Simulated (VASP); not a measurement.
# Li3Si2N (P-62m) in VASP: relaxation of cell and atoms with PBE

Aim: the relaxation of cell and atoms of Li3Si2N with PBE.

All numbers are computed with VASP 6.6.1; they aren't measurements. Logs are shortened: lines on timing, memory, paths and dates and some standing lists are left out, and cuts for length are marked.

## Step 1: The cell of the first run

The structure is hexagonal, space group P-62m (No. 189). The conventional cell has a = 4.157 Å, b = 4.157 Å, c = 4.863 Å, α = 90.00°, β = 90.00°, γ = 120.00°. Li (site symmetry m2m) has 2 Si at 1.82 Å and 4 Li at 2.28 Å within 2.4 Å. Si (site symmetry 3m) has 1 N at 1.45 Å and 3 Li at 1.82 Å and 1 Si at 1.96 Å within 2.0 Å. Within 1.9 Å of N (site symmetry -62m) lie 2 Si at 1.45 Å.

The cell was generated, and may not be a known phase.

## Step 2: Relaxation of cell and atoms, PBE

The input, INCAR:

```
SYSTEM = Li3Si2N
PREC = Accurate
ENCUT = 1330
EDIFF = 1E-7
ISMEAR = 0
SIGMA = 0.1
LREAL = .False.
LASPH = .True.
NELM = 120
ALGO = Normal
ISIF = 3
LWAVE = .False.
LCHARG = .False.
GGA = PE
IBRION = 2
NSW = 90
EDIFFG = -0.04
GGA_COMPAT = .False.
NELMIN = 4
```

The input, KPOINTS:

```
regular mesh
0
Gamma
  6 6 4
  0 0 0
```

The input, POSCAR:

```
Li3Si2N
1.0
    4.1574710600      0.0000000000      0.0000000000
   -2.0787355300      3.6004755500      0.0000000000
    0.0000000000      0.0000000000      4.8631907300
Li Si N
3 2 1
Direct
    0.3692242300      0.0000000000      0.5000000000
    0.0000000000      0.3692242300      0.5000000000
    0.6307757700      0.6307757700      0.5000000000
    0.0000000000      0.0000000000      0.7012206100
    0.0000000000      0.0000000000      0.2987793900
    0.0000000000      0.0000000000      0.0000000000
```

Potentials or basis: VASP PAW PBE potentials, release 64 (Li_sv, Si, N_h).

On the command line:

```console
cat potpaw_PBE.64/Li_sv/POTCAR potpaw_PBE.64/Si/POTCAR potpaw_PBE.64/N_h/POTCAR > POTCAR
mpirun -np 1 vasp_std > vasp.out
```

OUTCAR:

```text
SYSTEM = Li3Si2N
   PREC = Accurate
   ENCUT = 1330
   EDIFF = 1E-7
   ISMEAR = 0
   LREAL = .False.
   LASPH = .True.
   NELM = 120
   ISIF = 3
   GGA = PE
   IBRION = 2
   NSW = 90
   EDIFFG = -0.04
   NELMIN = 4

 ion  position               nearest neighbor table
   1  0.369  0.000  0.500-   4 1.82   5 1.82   3 2.28   2 2.28   3 2.28   2 2.28   5 2.80   4 2.80

   2  0.000  0.369  0.500-   4 1.82   5 1.82   1 2.28   1 2.28   3 2.28   3 2.28   4 2.80   5 2.80

   3  0.631  0.631  0.500-   4 1.82   5 1.82   1 2.28   1 2.28   2 2.28   2 2.28   4 2.80   5 2.80

   4  0.000  0.000  0.701-   6 1.45   3 1.82   2 1.82   1 1.82   5 1.96   3 2.80   2 2.80   1 2.80
                             5 2.91
   5  0.000  0.000  0.299-   6 1.45   3 1.82   2 1.82   1 1.82   4 1.96   3 2.80   2 2.80   1 2.80
                             4 2.91
   6  0.000  0.000  0.000-   4 1.45   5 1.45

  LATTYP: Found a hexagonal cell.
 ALAT       =     4.1574710600
 C/A-ratio  =     1.1697473440

  Lattice vectors:

 A1 = (   4.1574710600,   0.0000000000,   0.0000000000)
 A2 = (  -2.0787355300,   3.6004755500,   0.0000000000)
 A3 = (   0.0000000000,   0.0000000000,   4.8631907300)

Analysis of symmetry for initial positions (statically):
=====================================================================
 Subroutine PRICEL returns:
 Original cell was already a primitive cell.

 Routine SETGRP: Setting up the symmetry group for a
 hexagonal supercell.

 Subroutine GETGRP returns: Found 12 space group operations
 (whereof 12 operations were pure point group operations)
 out of a pool of 24 trial point group operations.

The static configuration has the point symmetry D_3h.

Analysis of symmetry for dynamics (positions and initial velocities):
=====================================================================
 Subroutine PRICEL returns:
 Original cell was already a primitive cell.

 Routine SETGRP: Setting up the symmetry group for a
 hexagonal supercell.

 Subroutine GETGRP returns: Found 12 space group operations
 (whereof 12 operations were pure point group operations)
 out of a pool of 24 trial point group operations.

The dynamic configuration has the point symmetry D_3h.

 Subroutine INISYM returns: Found 12 space group operations
 (whereof 12 operations are pure point group operations),
 and found     1 'primitive' translations

----------------------------------------------------------------------------------------

                                     Primitive cell

  volume of cell :      72.7965

  direct lattice vectors                    reciprocal lattice vectors
     4.157471060  0.000000000  0.000000000     0.240530838  0.138870544  0.000000000
    -2.078735530  3.600475550  0.000000000     0.000000000  0.277741089  0.000000000
     0.000000000  0.000000000  4.863190730     0.000000000  0.000000000  0.205626317

  length of vectors
     4.157471060  4.157471057  4.863190730     0.277741089  0.277741089  0.205626317

  position of ions in fractional coordinates (direct lattice)
     0.369224230  0.000000000  0.500000000
     0.000000000  0.369224230  0.500000000
     0.630775770  0.630775770  0.500000000
     0.000000000  0.000000000  0.701220610
     0.000000000  0.000000000  0.298779390
     0.000000000  0.000000000  0.000000000

  ion indices of the primitive-cell ions
   primitive index   ion index
                 1           1
                 2           2
                 3           3
                 4           4
                 5           5
                 6           6

----------------------------------------------------------------------------------------

 KPOINTS: regular mesh

Automatic generation of k-mesh.
 Grid dimensions read from file:
 generate k-points for:    6    6    4

 Generating k-lattice:

  Cartesian coordinates                     Fractional coordinates (reciprocal lattice)
     0.040088473  0.023145091  0.000000000     0.166666667  0.000000000  0.000000000
     0.000000000  0.046290181  0.000000000     0.000000000  0.166666667  0.000000000
     0.000000000  0.000000000  0.051406579     0.000000000  0.000000000  0.250000000

  Length of vectors
     0.046290181  0.046290181  0.051406579

  Shift w.r.t. Gamma in fractional coordinates (k-lattice)
     0.000000000  0.000000000  0.000000000

 Subroutine IBZKPT returns following result:
 ===========================================

 Found     21 irreducible k-points:

 Following reciprocal coordinates:
            Coordinates               Weight
  0.000000  0.000000  0.000000      1.000000
  0.166667  0.000000  0.000000      6.000000
  0.333333  0.000000  0.000000      6.000000
  0.500000 -0.000000  0.000000      3.000000
  0.166667  0.166667  0.000000      6.000000
  0.333333  0.166667  0.000000     12.000000
[... 13 lines left out ...]
  0.333333  0.166667  0.500000     12.000000
  0.333333  0.333333  0.500000      2.000000
   k-points           NKPTS =     21   k-points in BZ     NKDIM =     21   number of bands    NBANDS=     15
   number of dos      NEDOS =    301   number of ions     NIONS =      6
   total plane-waves  NPLWV = 150000
   dimension x,y,z NGX =    50 NGY =   50 NGZ =   60
   dimension x,y,z NGXF=   100 NGYF=  100 NGZF=  120
   ions per type =               3   2   1
   NGX,Y,Z   is equivalent  to a cutoff of  19.99, 19.99, 20.51 a.u.
   NGXF,Y,Z  is equivalent  to a cutoff of  39.99, 39.99, 41.02 a.u.
 SYSTEM =  Li3Si2N
   PREC   = accura    normal or accurate (medium, high low for compatibility)
   ISTART =      0    job   : 0-new  1-cont  2-samecut
   ICHARG =      2    charge: 1-file 2-atom 10-const
   ISPIN  =      1    spin polarized calculation?
   LNONCOLLINEAR =      F non collinear calculations
   LSORBIT =      F    spin-orbit coupling
   LASPH  =      T    aspherical Exc in radial PAW
   ENCUT  = 1330.0 eV  97.75 Ry    9.89 a.u.  12.36 12.36 14.46*2*pi/ulx,y,z
   NELM   =    120;   NELMIN=  4; NELMDL= -5     # of ELM steps
   EDIFF  = 0.1E-06   stopping-criterion for ELM
   LREAL  =      F    real-space projection
   EDIFFG = -.4E-01   stopping-criterion for IOM
   NSW    =     90    number of steps for IOM
   IBRION =      2    ionic relax: 0-MD 1-quasi-New 2-CG
   NFREE  =      1    steps in history (QN), initial steepest desc. (CG)
   ISIF   =      3    stress and relaxation
   ISYM   =      2    0-nonsym 1-usesym 2-fastsym
   POTIM  = 0.5000    time-step for ionic-motion
   TEBEG  =    0.0;   TEEND  =   0.0 temperature during run
   PSTRESS=    0.0 pullay stress
   NELECT =      22.0000    total number of electrons
   NUPDOWN=      -1.0000    fix difference up-down
   EMIN   =  10.00;   EMAX   =-10.00  energy-range for DOS
   EFERMI =   0.00;   METHOD = LEGACY
   ISMEAR =     0;   SIGMA  =   0.10  broadening in eV -4-tet -1-fermi 0-gaus
   EFERMI_NEDOS =   21; number of points for ismear=-14 and -15
   IALGO  =     38    algorithm
   IMIX   =      4    mixing-type and parameters
     AMIX     =   0.40;   BMIX     =  1.00
     AMIX_MAG =   1.60;   BMIX_MAG =  1.00
  volume/ion in A,a.u.               =      12.13        81.88
  Fermi-wavevector in a.u.,A,eV,Ry     =   1.098615  2.076082 16.421624  1.206955
  Thomas-Fermi vector in A             =   2.234996
   LORBIT       =      0    0 simple, 1 ext, 2 COOP (PROOUT), +10 PAW based schemes
   GGA     = PE    functional components
   LHFCALC =     F    Hartree Fock is set to
   AEXX    =    0.0000 exact exchange contribution
   IVDW    =     0    specifies the selected vdW correction
   LEPSILON=     F    determine dielectric tensor
   LRPA    =     F    only Hartree local field effects (RPA)
 conjugate gradient relaxation of ions
 non-spin polarized calculation
 Gauss-broadening in eV      SIGMA  =   0.10
  energy-cutoff  :     1330.00
  volume of cell :       72.80
 maximum number of plane-waves:      8068
 NGX is ok and might be reduce to    50

--------------------------------------- Ionic step        1  -------------------------------------------

 number of electron      22.0000000 magnetization

 Free energy of the ion-electron system (eV)
  ---------------------------------------------------
  ext. energy  EPLUGINS =         0.00000000
  ---------------------------------------------------
  free energy    TOTEN  =       -11.81969235 eV

  energy without entropy =      -11.81758603  energy(sigma->0) =      -11.81863919

 E-fermi :   4.8662     XC(G=0):  -9.1221

 val. band max:        4.8355057118   @ k =   0.3333   0.3333   0.0000
 cond. band min:       4.9637658977   @ k =   0.3333   0.3333   0.2500
 fundamental gap:      0.1282601860
 Fermi energy:         4.8662251767

 k-point     1 :       0.0000    0.0000    0.0000
  band No.  band energies     occupation
      1     -41.7856      2.00000
      2     -41.5645      2.00000
      3     -41.5645      2.00000
      4     -12.0571      2.00000
      5      -4.4783      2.00000
      6      -4.4738      2.00000
      7       0.2873      2.00000
      8       0.2873      2.00000
      9       3.6794      2.00000
     10       3.8821      2.00000
     11       3.8821      2.00000
     12       4.0878      2.00000
     13       7.5157      0.00000
     14       7.5157      0.00000
     15       7.8867      0.00000
[... 471 lines left out ...]
  FREE ENERGIE OF THE ION-ELECTRON SYSTEM (eV)
  ---------------------------------------------------
  free  energy   TOTEN  =       -22.5732811934 eV

  energy  without entropy=      -22.5675174133  energy(sigma->0) =      -22.57039930

[... ionic steps 4 to 26 ...]

--------------------------------------- Ionic step       27  -------------------------------------------

 number of electron      22.0000004 magnetization

------------------------ aborting loop because EDIFF is reached ----------------------------------------

  FORCE on cell =-STRESS in cart. coord.  units (eV):
  Direction    XX          YY          ZZ          XY          YZ          ZX
  --------------------------------------------------------------------------------------
  -------------------------------------------------------------------------------------
  Total        0.1253141      0.1253141     -0.0929291      0.0000000      0.0000000      0.0000000
  in kB        1.4690208      1.4690208     -1.0893813      0.0000000      0.0000000      0.0000000
  external PRESSURE =       0.6162201 kB  Pullay stress =       0.0000000 kB
[... 65 lines left out ...]
  energy  without entropy=      -23.6577667253  energy(sigma->0) =      -23.66100455

--------------------------------------- Ionic step       29  -------------------------------------------

 number of electron      22.0000003 magnetization

 Free energy of the ion-electron system (eV)
  ---------------------------------------------------
  ext. energy  EPLUGINS =         0.00000000
  ---------------------------------------------------
  free energy    TOTEN  =       -23.66677615 eV

  energy without entropy =      -23.66161932  energy(sigma->0) =      -23.66419773

 E-fermi :   1.2658     XC(G=0):  -7.0529

 val. band max:        1.2102073721   @ k =   0.1667   0.0000   0.0000
 cond. band min:       1.4123068169   @ k =   0.3333   0.1667   0.0000
 fundamental gap:      0.2020994448
 Fermi energy:         1.2657981583

 k-point     1 :       0.0000    0.0000    0.0000
  band No.  band energies     occupation
      1     -45.5018      2.00000
      2     -45.4457      2.00000
      3     -45.4457      2.00000
      4     -13.6885      2.00000
      5      -6.7989      2.00000
      6      -5.8866      2.00000
      7      -1.8492      2.00000
      8      -1.8492      2.00000
      9       0.0243      2.00000
     10       1.2081      1.58523
     11       1.2081      1.58523
     12       1.9168      0.00000
     13       2.5846      0.00000
     14       3.0308      0.00000
     15       3.0308      0.00000
[... 391 lines left out ...]
  FREE ENERGIE OF THE ION-ELECTRON SYSTEM (eV)
  ---------------------------------------------------
  free  energy   TOTEN  =       -23.6667761483 eV

  energy  without entropy=      -23.6616193187  energy(sigma->0) =      -23.66419773

 reached required accuracy - stopping structural energy minimisation
```

Wall time 37 min (1 thread of Intel Xeon Platinum 8375C at 2.90GHz (Ice Lake), shared host); peak memory 0.48 GiB.

Results:

```yaml
Free_energy: -23.6668 eV
Relaxed_volume: 22.53 Å³/atom
Relaxed_cell: a = 5.117 Å, b = 5.117 Å, c = 5.962 Å, α = 90.00°, β = 90.00°, γ = 120.00°
Space_group_after_relaxing_to_0.1_Å: P-62m (No. 189)
Energy_gained_by_relaxing: 1974.5 meV/atom
Ionic_steps: 29
Pressure_after_relaxing: 0.1 GPa
Largest_force_after_relaxing: 0.015 eV/Å
Band_gap_on_the_k_mesh: zero (bands 11 and 12 overlap by 0.03 eV)
```

Forces in eV/Å, atoms in the order of the input:
```
Li   0.015  0.000  0.000
Li  -0.008  0.013  0.000
Li  -0.008 -0.013  0.000
Si   0.000  0.000  0.012
Si   0.000  0.000 -0.012
N    0.000  0.000  0.000
```

Step by step:
| step | energy change (eV) | largest force (eV/Å) | pressure (GPa) | volume (Å³) |
| --- | --- | --- | --- | --- |
| 1 | 0.0000 | 7.9779 | 78.63 | 72.80 |
| 2 | -8.3874 | 3.2087 | -8.05 | 151.40 |
| 3 | -10.7536 | 3.2064 | 1.69 | 111.74 |
| 4 | -10.7510 | 3.1772 | 2.22 | 110.86 |
| 5 | -11.1925 | 4.1187 | 8.31 | 118.23 |
| 6 | -11.3992 | 0.8542 | 5.18 | 115.77 |
| 7 | -11.6501 | 0.1902 | 1.39 | 126.83 |
| 8 | -11.6961 | 0.4916 | -1.62 | 139.95 |
| 9 | -11.7050 | 0.3166 | -0.93 | 136.38 |
| 10 | -11.7461 | 1.3718 | 0.41 | 143.56 |
| 11 | -11.7630 | 0.7381 | -0.11 | 141.08 |
| 12 | -11.8014 | 0.3167 | -0.54 | 142.88 |
| 13 | -11.8162 | 0.2034 | -1.04 | 145.25 |
| 14 | -11.8018 | 0.4822 | 0.45 | 143.10 |
| 15 | -11.8223 | 0.0442 | -0.53 | 144.49 |
| 16 | -11.8281 | 0.0420 | -0.37 | 142.85 |
| 17 | -11.8341 | 0.0780 | 0.06 | 138.78 |
| 18 | -11.8354 | 0.0711 | 0.01 | 138.62 |
| 19 | -11.8378 | 0.0596 | -0.14 | 138.16 |
| 20 | -11.8362 | 0.1408 | -0.41 | 137.22 |
| 21 | -11.8382 | 0.0841 | -0.23 | 137.86 |
| 22 | -11.8385 | 0.0618 | -0.20 | 137.78 |
| 23 | -11.8394 | 0.0361 | -0.12 | 137.54 |
| 24 | -11.8402 | 0.1407 | 0.04 | 137.07 |
| 25 | -11.8402 | 0.1608 | 0.07 | 137.00 |
| 26 | -11.8408 | 0.1541 | 0.07 | 136.92 |
| 27 | -11.8422 | 0.1340 | 0.06 | 136.67 |
| 28 | -11.8446 | 0.0904 | 0.06 | 136.18 |
| 29 | -11.8471 | 0.0154 | 0.07 | 135.20 |

Final structure:
```cif
data_structure
_symmetry_space_group_name_H-M 'P 1'
_symmetry_Int_Tables_number 1
_cell_length_a 5.1171
_cell_length_b 5.1171
_cell_length_c 5.9620
_cell_angle_alpha 90.000
_cell_angle_beta 90.000
_cell_angle_gamma 120.000
_cell_volume 135.20
loop_
_atom_site_label
_atom_site_type_symbol
_atom_site_fract_x
_atom_site_fract_y
_atom_site_fract_z
_atom_site_occupancy
Li1 Li 0.46736 0.00000 0.50000 1
Li2 Li 0.00000 0.46736 0.50000 1
Li3 Li 0.53264 0.53264 0.50000 1
Si1 Si 0.00000 0.00000 0.72100 1
Si2 Si 0.00000 0.00000 0.27900 1
N1 N 0.00000 0.00000 0.00000 1
```

Caveat: the volume moved by over 15 % at a fixed basis, so the end points are rough; semilocal functionals underestimate gaps, and a narrow one can read as zero.

The gap in the log of VASP goes by the Fermi energy; the results here count the filled bands.